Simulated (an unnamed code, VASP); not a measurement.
# One calculation of BiB2As, two programs

POSCAR

```
BiB2As
1.0
    3.5778400515      0.0000000000      0.0000000000
    0.0000000000      3.5778400515      0.0000000000
    0.0000000000      0.0000000000      5.1211238503
As B Bi
1 2 1
Direct
    0.0000000000      0.0000000000      0.0000000000
    0.0000000000      0.5000000000      0.7807602850
    0.5000000000      0.0000000000      0.2192397150
    0.5000000000      0.5000000000      0.5000000000
```

File INCAR.step1:

```
PREC = Accurate
ENCUT = 520
ISMEAR = 0
SIGMA = 0.01
LREAL = False
LASPH = True
NELM = 60
NBANDS = 21
GGA = PE
ALGO = Normal
EDIFF = 1E-4
LWAVE = True
LCHARG = False
```

The input INCAR.step2:

```
PREC = Accurate
ENCUT = 520
EDIFF = 1E-7
ISMEAR = 0
SIGMA = 0.01
LREAL = False
LASPH = True
NELM = 60
ALGO = Normal
ISIF = 2
LWAVE = False
LCHARG = False
METAGGA = R2SCAN
LMIXTAU = True
NBANDS = 21
ISTART = 1
```

The input KPOINTS:

```
Automatic mesh
0
Gamma
  6 6 4
```

Input for the unnamed code:

```yaml
crystal:
  lattice:
    - [3.5778400515, 0.0, 0.0]
    - [0.0, 3.5778400515, 0.0]
    - [0.0, 0.0, 5.1211238503]
  atoms:
    - { symbol: As, position: [0.0, 0.0, 0.0] }
    - { symbol: B, position: [0.0, 0.5, 0.780760285] }
    - { symbol: Bi, position: [0.5, 0.5, 0.5] }
    - { symbol: B, position: [0.5, 0.0, 0.219239715] }
kpoints:
  mp_grid: { grid: [6, 6, 4] }
hamiltonian:
  xc: r2scan
scf:
  occupations: { method: fixed }
  n_extra_bands: 5
output:
  forces: true
  stress: true
  eigenvalues: true
```

Alike in both runs: task single point; functional r2SCAN; k mesh 6 × 6 × 4; no spin polarisation.

|  | VASP | unnamed code |
| --- | --- | --- |
| version | VASP 6.6.1 | unnamed code |
| potentials or method | VASP PAW PBE potentials, release 64 (As, B, Bi_d) | plane waves, PAW |
| plane-wave cutoff (eV) | 520 | 500 |
| occupations | gaussian, width 0.01 eV | fixed |
| valence electrons in the cell | 26 | 36 |

The unnamed code gave:

- gap on the k mesh at the Fermi level (eV): 0.48
- pressure (GPa): 3.5
- rms of the force components (eV/Å): 0.022

**Question.** Estimate VASP's values.

**Answer.** gap on the k mesh at the Fermi level (eV): 0.47; pressure (GPa): 3.5; rms of the force components (eV/Å): 0.016.

VASP's potentials were made for PBE, not for r2SCAN. VASP's potentials hold 26 valence electrons a cell and the unnamed code's 36, so a difference there can come from the potentials and not from the codes.

Neither program's run includes spin-orbit coupling.

How long it took:

- unnamed code: 6.4 s of wall time on 2 threads of an Arm Neoverse V1, started by `dft run input.yaml --threads 2 --pin off --max-ram 2764MiB --backend cpu --events-out ev --progress --plain --runs-dir out`.

Each time is that of a single run on a shared host, so it is rough. A run may also have computed things that aren't shown. The unnamed code was a development build.
